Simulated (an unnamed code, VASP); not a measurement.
# One calculation of Ir, two programs

File INCAR:

```
SYSTEM = Ir
  ALGO = Normal
  EDIFF = 1E-6
  ENCUT = 500
  GGA = PE
  GGA_COMPAT = .False.
  ISIF = 2
  ISMEAR = -1
  LASPH = .True.
  LCHARG = .True.
  LELF = .True.
  LREAL = .False.
  LVHAR = .True.
  LWAVE = .False.
  NBANDS = 16
  NELM = 120
  PREC = Accurate
  SIGMA = 0.05
```

The input KPOINTS:

```
k-points
0
Gamma
  11 11 6
  0 0 0
```

POSCAR

```
Ir
1.0
    2.6979479950      0.0000000000      0.0000000000
   -1.3489739975      2.3364915017      0.0000000000
    0.0000000000      0.0000000000      4.6407816000
Ir
2
Direct
    0.3333333333      0.6666666667      0.2500000000
    0.6666666667      0.3333333333      0.7500000000
```

File input.yaml:

```yaml
crystal:
  lattice:
    - [2.697947995, 0.0, 0.0]
    - [-1.3489739975, 2.3364915017, 0.0]
    - [0.0, 0.0, 4.6407816]
  atoms:
    - { symbol: Ir, position: [0.3333333333, 0.6666666667, 0.25] }
    - { symbol: Ir, position: [0.6666666667, 0.3333333333, 0.75] }
kpoints:
  mp_grid: { grid: [11, 11, 6] }
  band_path:
    path:
      - [0.0, 0.0, 0.0]
      - [0.5, 0.0, 0.0]
      - [0.3333333333, 0.3333333333, 0.0]
      - [0.0, 0.0, 0.0]
      - [0.0, 0.0, 0.5]
      - [0.5, 0.0, 0.5]
      - [0.3333333333, 0.3333333333, 0.5]
      - [0.0, 0.0, 0.5]
    npoints: 6
scf:
  occupations: { method: fermi_dirac, width: 0.05 }
hamiltonian:
  xc: pbe
  pseudopotentials: { kind: all_electron, lapw: { basis_error: 0.001 } }
output:
  forces: true
  stress: true
  eigenvalues: true
```

Change from the starting cell: strain_z_fixed_volume = 0.04.

Alike in both runs: functional PBE; k mesh 11 × 11 × 6; occupations fermi-dirac, width 0.05 eV; no spin polarisation.

```csv
,VASP,unnamed code
version,VASP 6.6.1,unnamed code
potentials or method,"VASP PAW PBE potentials, release 64 (Ir), cutoff 500 eV","all-electron LAPW, scalar-relativistic"
task,single point,band structure
```

|  | VASP | unnamed code | unnamed code less VASP |
| --- | --- | --- | --- |
| gap on the k mesh at the Fermi level (eV) | none | none | - |
| pressure (GPa) | 0.4 | -0.2 | -0.51 |
| traceless stress, the component that is largest in VASP (GPa) | -12.85 | -12.89 | -0.037 |

A gap of «none» marks a metal or a gap that the smearing closes. The unnamed code ran all-electron here, and VASP with PAW potentials.

Neither program's run includes spin-orbit coupling.

Run times:

|  | VASP | unnamed code |
| --- | --- | --- |
| wall time | not given | 23 s |
| run on | 1 core | 1 thread |
| processor | Intel Xeon 8259CL | Intel Xeon 6975P-C (Granite Rapids) |
| launch command | `mpirun -np 1 vasp_std > vasp.out` | `dft run input.yaml --threads 1 --pin off --max-ram 3072MiB --backend cpu --events-out ev --progress --plain --runs-dir out` |

Each run was timed once on a host shared with other jobs, which can slow it. A run may also have computed things that aren't shown. The unnamed code was a development build.
